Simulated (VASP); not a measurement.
# Cd2HgO3 in VASP: a series of runs

Runs on Cd2HgO3. Level: PBE. Tasks: single point.

Everything below comes from runs of VASP 6.6.1. Logs are shortened: lines on timing, memory, paths and dates and some standing lists are left out, and cuts for length are marked.

## 1. The cell of the first run

The structure is monoclinic, space group C2/m (No. 12). The conventional cell has a = 6.036 Å, b = 3.483 Å, c = 9.234 Å, α = 90.00°, β = 102.90°, γ = 90.00°. Cd (site symmetry m) has 6 O at 2.32 to 2.42 Å within 3.1 Å. Hg (site symmetry 2/m) has 2 O at 1.99 Å within 2.6 Å. O (site symmetry m) has 1 Hg at 1.99 Å and 3 Cd at 2.32 to 2.33 Å within 2.6 Å. Within 3.3 Å of O (site symmetry 2/m) lie 6 Cd at 2.42 Å and 6 O at 3.21 Å.

## 2. Single point, PBE

INCAR

```
ALGO = Normal
EDIFF = 1E-6
ENCUT = 700
GGA = PE
GGA_COMPAT = False
ISIF = 2
ISMEAR = 0
LASPH = True
LCHARG = False
LREAL = False
LWAVE = False
NBANDS = 48
NELM = 120
PREC = Accurate
SIGMA = 0.1
```

KPOINTS

```
k-points
0
Gamma
  12 12 4
```

POSCAR

```
Cd2HgO3
1.0
    3.0177170145     -1.7415173311      0.0169357458
    3.0177170145      1.7415173311      0.0169357458
   -2.1125189365      0.0000000000      8.9894500348
Cd Hg O
2 1 3
Direct
    0.2173817140      0.2173817140      0.1488504869
    0.7826182860      0.7826182860      0.8511495131
    0.0000000000      0.0000000000      0.5000000000
    0.9284979661      0.9284979661      0.2783828473
    0.5000000000      0.5000000000      0.0000000000
    0.0715020339      0.0715020339      0.7216171527
```

Potentials or basis: VASP PAW PBE potentials, release 64 (Cd_sv_GW, Hg_sv_GW, O).

The run is started by

```
$ cat potpaw_PBE.64/Cd_sv_GW/POTCAR potpaw_PBE.64/Hg_sv_GW/POTCAR potpaw_PBE.64/O/POTCAR > POTCAR
$ mpirun -np 1 vasp_std > vasp.out
```

OUTCAR:

```text
EDIFF = 1E-6
   ENCUT = 700
   GGA = PE
   ISIF = 2
   ISMEAR = 0
   LASPH = True
   LREAL = False
   NELM = 120
   PREC = Accurate

 ion  position               nearest neighbor table
   1  0.217  0.217  0.149-
   2  0.783  0.783  0.851-
   3  0.000  0.000  0.500-   4 1.99   6 1.99
   4  0.928  0.928  0.278-   3 1.99
   5  0.500  0.500  0.000-
   6  0.072  0.072  0.722-   3 1.99

  LATTYP: Found a base centered monoclinic cell.
 ALAT       =     6.0355290734
 B/A-ratio  =     0.5770885402
 C/A-ratio  =     1.5299959911
 COS(beta)  =    -0.2233010454

  Lattice vectors:

 A1 = (   3.0177170145,  -1.7415173311,   0.0169357458)
 A2 = (   3.0177170145,   1.7415173311,   0.0169357458)
 A3 = (  -2.1125189365,   0.0000000000,   8.9894500348)

Analysis of symmetry for initial positions (statically):
=====================================================================
 Subroutine PRICEL returns:
 Original cell was already a primitive cell.

 Routine SETGRP: Setting up the symmetry group for a
 base centered monoclinic supercell.

 Subroutine GETGRP returns: Found  4 space group operations
 (whereof  4 operations were pure point group operations)
 out of a pool of  4 trial point group operations.

The static configuration has the point symmetry C_2h.

Analysis of symmetry for dynamics (positions and initial velocities):
=====================================================================
 Subroutine PRICEL returns:
 Original cell was already a primitive cell.

 Routine SETGRP: Setting up the symmetry group for a
 base centered monoclinic supercell.

 Subroutine GETGRP returns: Found  4 space group operations
 (whereof  4 operations were pure point group operations)
 out of a pool of  4 trial point group operations.

The dynamic configuration has the point symmetry C_2h.

 Subroutine INISYM returns: Found  4 space group operations
 (whereof  4 operations are pure point group operations),
 and found     1 'primitive' translations

----------------------------------------------------------------------------------------

                                     Primitive cell

  volume of cell :      94.6110

  direct lattice vectors                    reciprocal lattice vectors
     3.017717015 -1.741517331  0.016935746     0.165469938 -0.287105957  0.038885402
     3.017717015  1.741517331  0.016935746     0.165469938  0.287105957  0.038885402
    -2.112518936  0.000000000  8.989450035    -0.000623477  0.000000000  0.111094994

  length of vectors
     3.484219484  3.484219484  9.234335287     0.333649824  0.333649824  0.111096743

  position of ions in fractional coordinates (direct lattice)
     0.217381714  0.217381714  0.148850487
     0.782618286  0.782618286  0.851149513
     0.000000000  0.000000000  0.500000000
     0.928497966  0.928497966  0.278382847
     0.500000000  0.500000000  0.000000000
     0.071502034  0.071502034  0.721617153

  ion indices of the primitive-cell ions
   primitive index   ion index
                 1           1
                 2           2
                 3           3
                 4           4
                 5           5
                 6           6

----------------------------------------------------------------------------------------

 KPOINTS: k-points

Automatic generation of k-mesh.
 Grid dimensions read from file:
 generate k-points for:   12   12    4

 Generating k-lattice:

  Cartesian coordinates                     Fractional coordinates (reciprocal lattice)
     0.013789161 -0.023925496  0.003240450     0.083333333 -0.000000000  0.000000000
     0.013789161  0.023925496  0.003240450    -0.000000000  0.083333333  0.000000000
    -0.000155869  0.000000000  0.027773748     0.000000000  0.000000000  0.250000000

  Length of vectors
     0.027804152  0.027804152  0.027774186

  Shift w.r.t. Gamma in fractional coordinates (k-lattice)
     0.000000000  0.000000000  0.000000000

 Subroutine IBZKPT returns following result:
 ===========================================

 Found    164 irreducible k-points:

 Following reciprocal coordinates:
            Coordinates               Weight
  0.000000  0.000000  0.000000      1.000000
  0.083333 -0.000000  0.000000      4.000000
  0.166667 -0.000000  0.000000      4.000000
  0.250000 -0.000000  0.000000      4.000000
  0.333333 -0.000000  0.000000      4.000000
  0.416667 -0.000000  0.000000      4.000000
[... 16 lines left out ...]
  0.500000  0.166667  0.000000      4.000000
 -0.416667  0.166667 -0.000000      4.000000
 [... further k-points ...]
   k-points           NKPTS =    164   k-points in BZ     NKDIM =    164   number of bands    NBANDS=     48
   number of dos      NEDOS =    301   number of ions     NIONS =      6
   total plane-waves  NPLWV =  72000
   dimension x,y,z NGX =    30 NGY =   30 NGZ =   80
   dimension x,y,z NGXF=    60 NGYF=   60 NGZF=  160
   ions per type =               2   1   3
   NGX,Y,Z   is equivalent  to a cutoff of  14.31, 14.31, 14.40 a.u.
   NGXF,Y,Z  is equivalent  to a cutoff of  28.63, 28.63, 28.80 a.u.
 SYSTEM =  unknown system
   PREC   = accura    normal or accurate (medium, high low for compatibility)
   ISTART =      0    job   : 0-new  1-cont  2-samecut
   ICHARG =      2    charge: 1-file 2-atom 10-const
   ISPIN  =      1    spin polarized calculation?
   LNONCOLLINEAR =      F non collinear calculations
   LSORBIT =      F    spin-orbit coupling
   LASPH  =      T    aspherical Exc in radial PAW
   ENCUT  =  700.0 eV  51.45 Ry    7.17 a.u.   7.52  7.52 19.92*2*pi/ulx,y,z
   NELM   =    120;   NELMIN=  2; NELMDL= -5     # of ELM steps
   EDIFF  = 0.1E-05   stopping-criterion for ELM
   LREAL  =      F    real-space projection
[... 7 lines left out ...]
   TEBEG  =    0.0;   TEEND  =   0.0 temperature during run
   PSTRESS=    0.0 pullay stress
   NELECT =      78.0000    total number of electrons
   NUPDOWN=      -1.0000    fix difference up-down
   EMIN   =  10.00;   EMAX   =-10.00  energy-range for DOS
   EFERMI =   0.00;   METHOD = LEGACY
   ISMEAR =     0;   SIGMA  =   0.10  broadening in eV -4-tet -1-fermi 0-gaus
   EFERMI_NEDOS =   21; number of points for ismear=-14 and -15
   IALGO  =     38    algorithm
   IMIX   =      4    mixing-type and parameters
     AMIX     =   0.40;   BMIX     =  1.00
     AMIX_MAG =   1.60;   BMIX_MAG =  1.00
  volume/ion in A,a.u.               =      15.77       106.41
  Fermi-wavevector in a.u.,A,eV,Ry     =   1.535061  2.900845 32.060953  2.356414
  Thomas-Fermi vector in A             =   2.641902
   LORBIT       =      0    0 simple, 1 ext, 2 COOP (PROOUT), +10 PAW based schemes
   GGA     = PE    functional components
   LHFCALC =     F    Hartree Fock is set to
   AEXX    =    0.0000 exact exchange contribution
   IVDW    =     0    specifies the selected vdW correction
   LEPSILON=     F    determine dielectric tensor
   LRPA    =     F    only Hartree local field effects (RPA)
 non-spin polarized calculation
 Gauss-broadening in eV      SIGMA  =   0.10
  energy-cutoff  :      700.00
  volume of cell :       94.61
 maximum number of plane-waves:      4011
   NGX = 15   NGY = 15   NGZ = 39

 number of electron      77.9999997 magnetization

 Free energy of the ion-electron system (eV)
  ---------------------------------------------------
  ext. energy  EPLUGINS =         0.00000000
  ---------------------------------------------------
  free energy    TOTEN  =       -21.59199527 eV

  energy without entropy =      -21.59142068  energy(sigma->0) =      -21.59170798

 E-fermi :   3.6452     XC(G=0): -10.7965

 val. band max:        3.5386430019   @ k =   0.5000   0.5000   0.5000
 cond. band min:       3.9795217055   @ k =   0.0833  -0.0000   0.0000
 fundamental gap:      0.4408787035
 Fermi energy:         3.6452041742

 k-point     1 :       0.0000    0.0000    0.0000
  band No.  band energies     occupation
      1    -111.1999      2.00000
      2     -96.7083      2.00000
      3     -96.7079      2.00000
      4     -59.6412      2.00000
      5     -59.4846      2.00000
      6     -59.4843      2.00000
[... 40 lines left out ...]
     47      16.3931      0.00000
     48      16.5875      0.00000

 k-point     2 :       0.0833   -0.0000    0.0000
  band No.  band energies     occupation
      1    -111.1999      2.00000
      2     -96.7083      2.00000
      3     -96.7079      2.00000
      4     -59.6412      2.00000
      5     -59.4851      2.00000
      6     -59.4845      2.00000
[... 40 lines left out ...]
     47      15.4348      0.00000
     48      16.2662      0.00000

 k-point     3 :       0.1667   -0.0000    0.0000
  band No.  band energies     occupation
      1    -111.1998      2.00000
      2     -96.7082      2.00000
      3     -96.7078      2.00000
      4     -59.6411      2.00000
      5     -59.4867      2.00000
      6     -59.4850      2.00000
[... 40 lines left out ...]
     47      15.0118      0.00000
     48      15.1169      0.00000

 k-point     4 :       0.2500   -0.0000    0.0000
  band No.  band energies     occupation
      1    -111.1998      2.00000
      2     -96.7081      2.00000
      3     -96.7078      2.00000
      4     -59.6409      2.00000
      5     -59.4887      2.00000
      6     -59.4855      2.00000
[... 958 lines left out ...]
     47      12.8765      0.00000
     48      13.8998      0.00000

 k-point    23 :       0.5000    0.1667    0.0000
  band No.  band energies     occupation
      1    -111.1997      2.00000
      2     -96.7079      2.00000
      3     -96.7077      2.00000
      4     -59.6405      2.00000
      5     -59.4918      2.00000
      6     -59.4877      2.00000
[... 40 lines left out ...]
     47      13.0932      0.00000
     48      13.7871      0.00000

 k-point    24 :      -0.4167    0.1667   -0.0000
  band No.  band energies     occupation
      1    -111.1997      2.00000
      2     -96.7078      2.00000
      3     -96.7077      2.00000
      4     -59.6404      2.00000
      5     -59.4922      2.00000
      6     -59.4879      2.00000
[... 40 lines left out ...]
     47      13.4026      0.00000
     48      13.6255      0.00000

 [... further k-points ...]

------------------------ aborting loop because EDIFF is reached ----------------------------------------

  FORCE on cell =-STRESS in cart. coord.  units (eV):
  Direction    XX          YY          ZZ          XY          YZ          ZX
  --------------------------------------------------------------------------------------
  -------------------------------------------------------------------------------------
  Total       -0.1376062     -0.1452289      0.0563000      0.0000000      0.0000000      0.0018299
  in kB       -2.3302730     -2.4593578      0.9534047      0.0000000      0.0000000      0.0309877
  external PRESSURE =      -1.2787420 kB  Pullay stress =       0.0000000 kB

 VOLUME and BASIS-vectors are now :
 -----------------------------------------------------------------------------
  energy-cutoff  :      700.00
  volume of cell :       94.61
      direct lattice vectors                 reciprocal lattice vectors
     3.017717015 -1.741517331  0.016935746     0.165469938 -0.287105957  0.038885402
     3.017717015  1.741517331  0.016935746     0.165469938  0.287105957  0.038885402
    -2.112518936  0.000000000  8.989450035    -0.000623477  0.000000000  0.111094994

 POSITION                                       TOTAL-FORCE (eV/Angst)
 -----------------------------------------------------------------------------------
      0.99754      0.00000      1.34545         0.003216      0.000000     -0.014406
      2.92537      0.00000      7.67787        -0.003216      0.000000      0.014406
     -1.05626      0.00000      4.49473         0.000000      0.000000      0.000000
      5.01580      0.00000      2.53396        -0.002945      0.000000     -0.049282
      3.01772      0.00000      0.01694         0.000000      0.000000      0.000000
     -1.09288      0.00000      6.48936         0.002945      0.000000      0.049282
 -----------------------------------------------------------------------------------
    total drift:                               -0.000000      0.000000      0.000000

  FREE ENERGIE OF THE ION-ELECTRON SYSTEM (eV)
  ---------------------------------------------------
  free  energy   TOTEN  =       -21.5919952726 eV

  energy  without entropy=      -21.5914206841  energy(sigma->0) =      -21.59170798
```

It took 14 min on 1 thread of Intel Xeon 6975P-C (Granite Rapids), shared host; peak memory 1.2 GiB.

What came out:

| Quantity | Value |
| --- | --- |
| Free energy | -21.5920 eV |
| Pressure | -0.1 GPa |
| Largest force | 0.049 eV/Å |
| Band gap on the k mesh | zero (bands 39 and 40 overlap by 0.10 eV) |

Forces on the atoms (eV/Å):
```
Cd   0.003  0.000 -0.014
Cd  -0.003  0.000  0.014
Hg   0.000  0.000  0.000
O   -0.003  0.000 -0.049
O    0.000  0.000  0.000
O    0.003  0.000  0.049
```

Stress tensor (GPa, compression positive):
```
-0.23  0.00  0.00
 0.00 -0.25  0.00
 0.00  0.00  0.10
```

Caveat: semilocal functionals underestimate gaps, and a narrow one can read as zero; spin-orbit coupling is left out, which moves the levels of the heavy elements.

## 3. Single point, PBE

INCAR

```
ALGO = Normal
EDIFF = 1E-6
ENCUT = 520
GGA = PE
ISIF = 2
ISMEAR = 0
LASPH = T
LCHARG = T
LELF = T
LREAL = F
LVHAR = T
LWAVE = F
NBANDS = 66
NELM = 80
PREC = Accurate
SIGMA = 0.2
```

KPOINTS

```
k-points
0
Gamma
  6 4 4
```

POSCAR

```
Cd2HgO3
1.0
    3.4252371383     -0.0353570195      0.6429240952
   -0.0519456679      5.9978056364      0.6399776048
    1.6201108453      0.9368656562      9.6164191768
Cd Hg O
4 2 6
Direct
   -0.1441541929      0.2853252583      0.6487234575
    0.3558363451      0.7853279604      0.6487147799
    0.6441509250      0.2146790123      0.3512804332
    0.1441675775      0.7146685335      0.3512824894
    0.0000013562      0.0000067920      0.0000017975
    0.4999931350      0.4999904981     -0.0000026489
    0.2307746222      0.0770306428      0.7783688570
   -0.2692400066      0.5770375252      0.7783638855
   -0.0000048168      0.0000078030      0.4999960507
    0.5000090583      0.4999941127      0.5000020712
    0.2692268415      0.4229613331      0.2216324043
    0.7692391557      0.9229705285      0.2216364227
```

Potentials or basis: VASP PAW PBE potentials, release 64 (Cd, Hg, O).

The run is started by

```
$ cat potpaw_PBE.64/Cd/POTCAR potpaw_PBE.64/Hg/POTCAR potpaw_PBE.64/O/POTCAR > POTCAR
$ mpirun -np 1 vasp_std > vasp.out
```

It took 13 min on 1 thread of Intel Xeon Platinum 8259CL at 2.50GHz (Skylake/Cascade Lake), shared host; peak memory 0.65 GiB.

It converged, with:

| Item | Value |
| --- | --- |
| Free energy | -42.5171 eV |
| Pressure | 1.4 GPa |
| Largest force | 0.260 eV/Å |
| Band gap on the k mesh | zero (bands 54 and 55 overlap by 0.11 eV) |

Forces on the atoms (eV/Å):
```
Cd   0.002  0.001 -0.006
Cd   0.002  0.001 -0.006
Cd  -0.001 -0.001  0.006
Cd  -0.002  0.000  0.006
Hg   0.000  0.000  0.000
Hg   0.000  0.000  0.000
O    0.058  0.034 -0.251
O    0.058  0.034 -0.251
O    0.000  0.000  0.000
O    0.000  0.000  0.000
O   -0.058 -0.034  0.251
O   -0.058 -0.034  0.251
```

Stress tensor (GPa, compression positive):
```
 0.78  0.04 -0.36
 0.04  0.74 -0.21
-0.36 -0.21  2.67
```

Levels at points of the mesh, in eV from the Fermi level:
```tsv
k point	band 51	band 52	band 53	band 54	band 55	band 56	band 57	band 58
(0.00, 0.00, 0.00)	-0.69	-0.48	-0.41	-0.41	-0.32	1.88	3.19	3.27
(0.50, 0.00, 0.00)	-1.52	-1.52	-0.58	-0.58	2.45	2.45	4.66	4.66
(0.00, 0.50, 0.00)	-1.29	-1.29	-0.29	-0.29	1.63	1.63	3.71	3.71
(0.50, 0.50, 0.00)	-0.84	-0.84	-0.48	-0.47	1.87	1.88	3.18	3.19
(0.00, 0.00, 0.50)	-0.90	-0.23	-0.22	-0.21	1.00	1.73	1.79	3.62
(0.50, 0.00, 0.50)	-1.17	-1.17	-0.60	-0.60	2.42	2.42	4.41	4.41
(0.00, 0.50, 0.50)	-0.93	-0.93	-0.45	-0.45	2.12	2.12	3.24	3.24
(0.50, 0.50, 0.50)	-0.94	-0.90	-0.21	-0.21	1.72	1.73	3.62	3.62
```

Caveat: semilocal functionals underestimate gaps, and a narrow one can read as zero; spin-orbit coupling is left out, which moves the levels of the heavy elements.

The gap in the log of VASP goes by the Fermi energy; the results here count the filled bands.